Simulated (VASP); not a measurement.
# SrPrI (P4/mmm) in VASP: single point with PBE

Aim: the single point of SrPrI with PBE.

All numbers are computed with VASP 6.6.1; they aren't measurements. Logs are shortened: lines on timing, memory, paths and dates and some standing lists are left out, and cuts for length are marked.

### Step 1. The cell of the first run

Symmetry: P4/mmm, No. 123, tetragonal system. Conventional cell: a = 5.187 Å, b = 5.187 Å, c = 6.208 Å, α = 90.00°, β = 90.00°, γ = 90.00°. Within 4.9 Å of Sr (site symmetry 4/mmm) lie 4 Pr at 3.67 Å and 8 I at 4.80 Å. Within 4.1 Å of Pr (site symmetry 4/mmm) lie 2 I at 3.10 Å and 4 Sr at 3.67 Å. I (site symmetry 4/mmm) has 2 Pr at 3.10 Å within 4.1 Å.

### Step 2. Single point, PBE

POSCAR reads:

```
SrPrI
1.0
    5.1872669429      0.0000000000      0.0000000000
    0.0000000000      5.1872669429      0.0000000000
    0.0000000000      0.0000000000      6.2075548082
Sr Pr I
1 1 1
Direct
    0.5000000000      0.5000000000      0.5000000000
    0.0000000000      0.0000000000      0.5000000000
    0.0000000000      0.0000000000      0.0000000000
```

INCAR.step1 reads:

```
ALGO = Normal ; EDIFF = 1E-6
ENCUT = 400 ; GGA = PE
GGA_COMPAT = False ; ISIF = 2
ISMEAR = 0 ; LASPH = True
LCHARG = True ; LMAXMIX = 6
LORBIT = 11 ; LREAL = False
LWAVE = False ; NBANDS = 21
NEDOS = 2001 ; NELM = 200
PREC = Accurate ; SIGMA = 0.1
```

KPOINTS.step1 reads:

```
k-points
0
Gamma
  10 10 8
```

INCAR.step2 reads:

```
ALGO = Normal ; EDIFF = 1E-6
ENCUT = 400 ; GGA = PE
GGA_COMPAT = False ; ICHARG = 11
ISIF = 2 ; ISMEAR = -5
LASPH = True ; LCHARG = False
LMAXMIX = 6 ; LORBIT = 11
LREAL = False ; LWAVE = False
NBANDS = 21 ; NEDOS = 1001
NELM = 200 ; PREC = Accurate
SIGMA = 0.1
```

KPOINTS.step2 reads:

```
k-points
0
Gamma
  15 15 12
```

Potentials or basis: VASP PAW PBE potentials, release 64 (Sr_sv, Pr_3, I), 4f in core.

Run with:

```sh
cat potpaw_PBE.64/Sr_sv/POTCAR potpaw_PBE.64/Pr_3/POTCAR potpaw_PBE.64/I/POTCAR > POTCAR
cp INCAR.step1 INCAR
cp KPOINTS.step1 KPOINTS
mpirun -np 1 vasp_std > vasp.out
cp INCAR.step2 INCAR
cp KPOINTS.step2 KPOINTS
mpirun -np 1 vasp_std > vasp.out
```

OUTCAR:

```text
EDIFF = 1E-6
   ENCUT = 400
   GGA = PE
   ICHARG = 11
   ISIF = 2
   ISMEAR = -5
   LASPH = True
   LORBIT = 11
   LREAL = False
   NELM = 200
   PREC = Accurate

 ion  position               nearest neighbor table
   1  0.500  0.500  0.500-   2 3.67   2 3.67   2 3.67   2 3.67
   2  0.000  0.000  0.500-   3 3.10   3 3.10   1 3.67   1 3.67   1 3.67   1 3.67
   3  0.000  0.000  0.000-   2 3.10   2 3.10

  LATTYP: Found a simple tetragonal cell.
 ALAT       =     5.1872669429
 C/A-ratio  =     1.1966908348

  Lattice vectors:

 A1 = (   5.1872669429,   0.0000000000,   0.0000000000)
 A2 = (   0.0000000000,   5.1872669429,   0.0000000000)
 A3 = (   0.0000000000,   0.0000000000,   6.2075548082)

Analysis of symmetry for initial positions (statically):
=====================================================================
 Subroutine PRICEL returns:
 Original cell was already a primitive cell.

 Routine SETGRP: Setting up the symmetry group for a
 simple tetragonal supercell.

 Subroutine GETGRP returns: Found 16 space group operations
 (whereof 16 operations were pure point group operations)
 out of a pool of 16 trial point group operations.

The static configuration has the point symmetry D_4h.

Analysis of symmetry for dynamics (positions and initial velocities):
=====================================================================
 Subroutine PRICEL returns:
 Original cell was already a primitive cell.

 Routine SETGRP: Setting up the symmetry group for a
 simple tetragonal supercell.

 Subroutine GETGRP returns: Found 16 space group operations
 (whereof 16 operations were pure point group operations)
 out of a pool of 16 trial point group operations.

The dynamic configuration has the point symmetry D_4h.

 Subroutine INISYM returns: Found 16 space group operations
 (whereof 16 operations are pure point group operations),
 and found     1 'primitive' translations

----------------------------------------------------------------------------------------

                                     Primitive cell

  volume of cell :     167.0313

  direct lattice vectors                    reciprocal lattice vectors
     5.187266943  0.000000000  0.000000000     0.192779745  0.000000000  0.000000000
     0.000000000  5.187266943  0.000000000     0.000000000  0.192779745  0.000000000
     0.000000000  0.000000000  6.207554808     0.000000000  0.000000000  0.161094027

  length of vectors
     5.187266943  5.187266943  6.207554808     0.192779745  0.192779745  0.161094027

  position of ions in fractional coordinates (direct lattice)
     0.500000000  0.500000000  0.500000000
     0.000000000  0.000000000  0.500000000
     0.000000000  0.000000000  0.000000000

  ion indices of the primitive-cell ions
   primitive index   ion index
                 1           1
                 2           2
                 3           3

----------------------------------------------------------------------------------------

 KPOINTS: k-points

Automatic generation of k-mesh.
 Grid dimensions read from file:
 generate k-points for:   15   15   12

 Generating k-lattice:

  Cartesian coordinates                     Fractional coordinates (reciprocal lattice)
     0.012851983  0.000000000  0.000000000     0.066666667  0.000000000  0.000000000
     0.000000000  0.012851983  0.000000000     0.000000000  0.066666667  0.000000000
     0.000000000  0.000000000  0.013424502     0.000000000  0.000000000  0.083333333

  Length of vectors
     0.012851983  0.012851983  0.013424502

  Shift w.r.t. Gamma in fractional coordinates (k-lattice)
     0.000000000  0.000000000  0.000000000

 TETIRR: Found   4038 inequivalent tetrahedra from    16200

 Subroutine IBZKPT returns following result:
 ===========================================

 Found    252 irreducible k-points:

 Following reciprocal coordinates:
            Coordinates               Weight
  0.000000  0.000000  0.000000      1.000000
  0.066667  0.000000  0.000000      4.000000
  0.133333  0.000000  0.000000      4.000000
  0.200000  0.000000  0.000000      4.000000
  0.266667  0.000000  0.000000      4.000000
  0.333333  0.000000  0.000000      4.000000
[... 16 lines left out ...]
  0.266667  0.200000  0.000000      8.000000
  0.333333  0.200000  0.000000      8.000000
 [... further k-points ...]
   k-points           NKPTS =    252   k-points in BZ     NKDIM =    252   number of bands    NBANDS=     21
   number of dos      NEDOS =   1001   number of ions     NIONS =      3
   total plane-waves  NPLWV =  51840
   dimension x,y,z NGX =    36 NGY =   36 NGZ =   40
   dimension x,y,z NGXF=    72 NGYF=   72 NGZF=   80
   ions per type =               1   1   1
   NGX,Y,Z   is equivalent  to a cutoff of  11.54, 11.54, 10.71 a.u.
   NGXF,Y,Z  is equivalent  to a cutoff of  23.08, 23.08, 21.42 a.u.
 SYSTEM =  unknown system
   PREC   = accura    normal or accurate (medium, high low for compatibility)
   ISTART =      0    job   : 0-new  1-cont  2-samecut
   ICHARG =     11    charge: 1-file 2-atom 10-const
   ISPIN  =      1    spin polarized calculation?
   LNONCOLLINEAR =      F non collinear calculations
   LSORBIT =      F    spin-orbit coupling
   LASPH  =      T    aspherical Exc in radial PAW
   ENCUT  =  400.0 eV  29.40 Ry    5.42 a.u.   8.46  8.46 10.12*2*pi/ulx,y,z
   NELM   =    200;   NELMIN=  2; NELMDL=  0     # of ELM steps
   EDIFF  = 0.1E-05   stopping-criterion for ELM
   LREAL  =      F    real-space projection
   EDIFFG = 0.1E-04   stopping-criterion for IOM
   NSW    =      0    number of steps for IOM
   IBRION =     -1    ionic relax: 0-MD 1-quasi-New 2-CG
   NFREE  =      0    steps in history (QN), initial steepest desc. (CG)
   ISIF   =      2    stress and relaxation
   ISYM   =      2    0-nonsym 1-usesym 2-fastsym
   POTIM  = 0.5000    time-step for ionic-motion
   TEBEG  =    0.0;   TEEND  =   0.0 temperature during run
   PSTRESS=    0.0 pullay stress
   NELECT =      28.0000    total number of electrons
   NUPDOWN=      -1.0000    fix difference up-down
   EMIN   =  10.00;   EMAX   =-10.00  energy-range for DOS
   EFERMI =   0.00;   METHOD = LEGACY
   ISMEAR =    -5;   SIGMA  =   0.10  broadening in eV -4-tet -1-fermi 0-gaus
   EFERMI_NEDOS =   21; number of points for ismear=-14 and -15
   IALGO  =     38    algorithm
   IMIX   =      4    mixing-type and parameters
     AMIX     =   0.40;   BMIX     =  1.00
     AMIX_MAG =   1.60;   BMIX_MAG =  1.00
  volume/ion in A,a.u.               =      55.68       375.73
  Fermi-wavevector in a.u.,A,eV,Ry     =   0.902668  1.705796 11.086167  0.814810
  Thomas-Fermi vector in A             =   2.025900
   LORBIT       =     11    0 simple, 1 ext, 2 COOP (PROOUT), +10 PAW based schemes
   GGA     = PE    functional components
   LHFCALC =     F    Hartree Fock is set to
   AEXX    =    0.0000 exact exchange contribution
   IVDW    =     0    specifies the selected vdW correction
   LEPSILON=     F    determine dielectric tensor
   LRPA    =     F    only Hartree local field effects (RPA)
 non-spin polarized calculation
 Fermi weights with tetrahedron method with Bloechl corrections
  energy-cutoff  :      400.00
  volume of cell :      167.03
 maximum number of plane-waves:      3065
 NGX is ok and might be reduce to    36

 number of electron      27.9999998 magnetization

 Free energy of the ion-electron system (eV)
  ---------------------------------------------------
  ext. energy  EPLUGINS =         0.00000000
  ---------------------------------------------------
  free energy    TOTEN  =        -8.18823518 eV

  energy without entropy =       -8.18823518  energy(sigma->0) =       -8.18823518

 E-fermi :   2.0769     XC(G=0):  -7.1403

 val. band max:        2.0887785176   @ k =   0.4000   0.2667   0.5000
 cond. band min:       2.0452763921   @ k =   0.4667   0.0000   0.0000
 fundamental gap:     -0.0435021255
 Fermi energy:         2.0768604003

 k-point     1 :       0.0000    0.0000    0.0000
  band No.  band energies     occupation
      1     -35.2549      2.00000
      2     -34.6325      2.00000
      3     -17.3997      2.00000
      4     -17.2182      2.00000
      5     -17.2182      2.00000
      6     -16.7375      2.00000
[... 13 lines left out ...]
     20       5.1216      0.00000
     21       5.7563      0.00000

 k-point     2 :       0.0667    0.0000    0.0000
  band No.  band energies     occupation
      1     -35.2548      2.00000
      2     -34.6326      2.00000
      3     -17.3994      2.00000
      4     -17.2162      2.00000
      5     -17.2155      2.00000
      6     -16.7377      2.00000
[... 13 lines left out ...]
     20       5.0053      0.00000
     21       5.7191      0.00000

 k-point     3 :       0.1333    0.0000    0.0000
  band No.  band energies     occupation
      1     -35.2544      2.00000
      2     -34.6329      2.00000
      3     -17.3987      2.00000
      4     -17.2104      2.00000
      5     -17.2078      2.00000
      6     -16.7382      2.00000
[... 13 lines left out ...]
     20       4.7956      0.00000
     21       5.6111      0.00000

 k-point     4 :       0.2000    0.0000    0.0000
  band No.  band energies     occupation
      1     -35.2540      2.00000
      2     -34.6334      2.00000
      3     -17.3977      2.00000
      4     -17.2017      2.00000
      5     -17.1960      2.00000
      6     -16.7390      2.00000
[... 13 lines left out ...]
     20       4.5927      0.00000
     21       5.4922      0.00000

 k-point     5 :       0.2667    0.0000    0.0000
  band No.  band energies     occupation
      1     -35.2534      2.00000
      2     -34.6339      2.00000
      3     -17.3965      2.00000
      4     -17.1910      2.00000
      5     -17.1819      2.00000
      6     -16.7399      2.00000
[... 13 lines left out ...]
     20       4.4206      0.00000
     21       5.2087      0.00000

 k-point     6 :       0.3333    0.0000    0.0000
  band No.  band energies     occupation
      1     -35.2529      2.00000
      2     -34.6343      2.00000
      3     -17.3953      2.00000
      4     -17.1802      2.00000
      5     -17.1677      2.00000
      6     -16.7408      2.00000
[... 13 lines left out ...]
     20       4.2873      0.00000
     21       4.6669      0.00000

 k-point     7 :       0.4000    0.0000    0.0000
  band No.  band energies     occupation
      1     -35.2525      2.00000
      2     -34.6347      2.00000
      3     -17.3944      2.00000
      4     -17.1713      2.00000
      5     -17.1561      2.00000
      6     -16.7414      2.00000
[... 13 lines left out ...]
     20       4.1968      0.00000
     21       4.3299      0.00000
[... 291 lines left out ...]
      1     -35.2524      2.00000
      2     -34.6347      2.00000
      3     -17.3941      2.00000
      4     -17.2016      2.00000
      5     -17.1602      2.00000
      6     -16.7413      2.00000
[... 13 lines left out ...]
     20       4.1516      0.00000
     21       4.5035      0.00000

 k-point    21 :       0.4667    0.1333    0.0000
  band No.  band energies     occupation
      1     -35.2522      2.00000
      2     -34.6349      2.00000
      3     -17.3936      2.00000
      4     -17.1884      2.00000
      5     -17.1690      2.00000
      6     -16.7416      2.00000
[... 13 lines left out ...]
     20       4.0270      0.00000
     21       4.5853      0.00000

 k-point    22 :       0.2000    0.2000    0.0000
  band No.  band energies     occupation
      1     -35.2533      2.00000
      2     -34.6339      2.00000
      3     -17.3962      2.00000
      4     -17.2353      2.00000
      5     -17.1582      2.00000
      6     -16.7399      2.00000
[... 13 lines left out ...]
     20       4.5205      0.00000
     21       4.5641      0.00000

 k-point    23 :       0.2667    0.2000    0.0000
  band No.  band energies     occupation
      1     -35.2529      2.00000
      2     -34.6342      2.00000
      3     -17.3953      2.00000
      4     -17.2372      2.00000
      5     -17.1562      2.00000
      6     -16.7404      2.00000
[... 13 lines left out ...]
     20       4.3193      0.00000
     21       4.5553      0.00000

 k-point    24 :       0.3333    0.2000    0.0000
  band No.  band energies     occupation
      1     -35.2525      2.00000
      2     -34.6345      2.00000
      3     -17.3944      2.00000
      4     -17.2330      2.00000
      5     -17.1622      2.00000
      6     -16.7409      2.00000
[... 13 lines left out ...]
     20       4.1795      0.00000
     21       4.6356      0.00000

 [... further k-points ...]

------------------------ aborting loop because EDIFF is reached ----------------------------------------

  FORCE on cell =-STRESS in cart. coord.  units (eV):
  Direction    XX          YY          ZZ          XY          YZ          ZX
  --------------------------------------------------------------------------------------
  -------------------------------------------------------------------------------------
  Total       -0.0398103     -0.0398103     -0.0460931      0.0000000      0.0000000     -0.0000000
  in kB       -0.3818631     -0.3818631     -0.4421289      0.0000000      0.0000000     -0.0000000
  external PRESSURE =      -0.4019517 kB  Pullay stress =       0.0000000 kB

 VOLUME and BASIS-vectors are now :
 -----------------------------------------------------------------------------
  energy-cutoff  :      400.00
  volume of cell :      167.03
      direct lattice vectors                 reciprocal lattice vectors
     5.187266943  0.000000000  0.000000000     0.192779745  0.000000000  0.000000000
     0.000000000  5.187266943  0.000000000     0.000000000  0.192779745  0.000000000
     0.000000000  0.000000000  6.207554808     0.000000000  0.000000000  0.161094027

 POSITION                                       TOTAL-FORCE (eV/Angst)
 -----------------------------------------------------------------------------------
      2.59363      2.59363      3.10378         0.000000      0.000000      0.000000
      0.00000      0.00000      3.10378         0.000000      0.000000      0.000000
      0.00000      0.00000      0.00000         0.000000      0.000000      0.000000
 -----------------------------------------------------------------------------------
    total drift:                                0.000000      0.000000      0.000000

  FREE ENERGIE OF THE ION-ELECTRON SYSTEM (eV)
  ---------------------------------------------------
  free  energy   TOTEN  =        -8.1882351763 eV

  energy  without entropy=       -8.1882351763  energy(sigma->0) =       -8.18823518

 total charge

# of ion       s       p       d       tot
------------------------------------------
    1        2.082   5.681   0.155   7.919
    2        2.096   5.731   0.874   8.702
    3        1.502   2.799   0.014   4.316
--------------------------------------------------
tot          5.681  14.212   1.044  20.937
```

Run time: 9.6 min. Hardware: 1 thread of Intel Xeon Platinum 8488C (Sapphire Rapids), shared host; peak memory 0.74 GiB.

Results:

```yaml
Valence_electrons_inside_the_program's_atomic_spheres: Sr 7.92; Pr 8.70; I 4.32
```

Caveat: spin-orbit coupling is left out, which moves the levels of the heavy elements; the 4f electrons are frozen in the core, so they carry no moment and show no levels; the run has no spin polarisation; tetrahedron occupations give inexact forces and stress in metals.
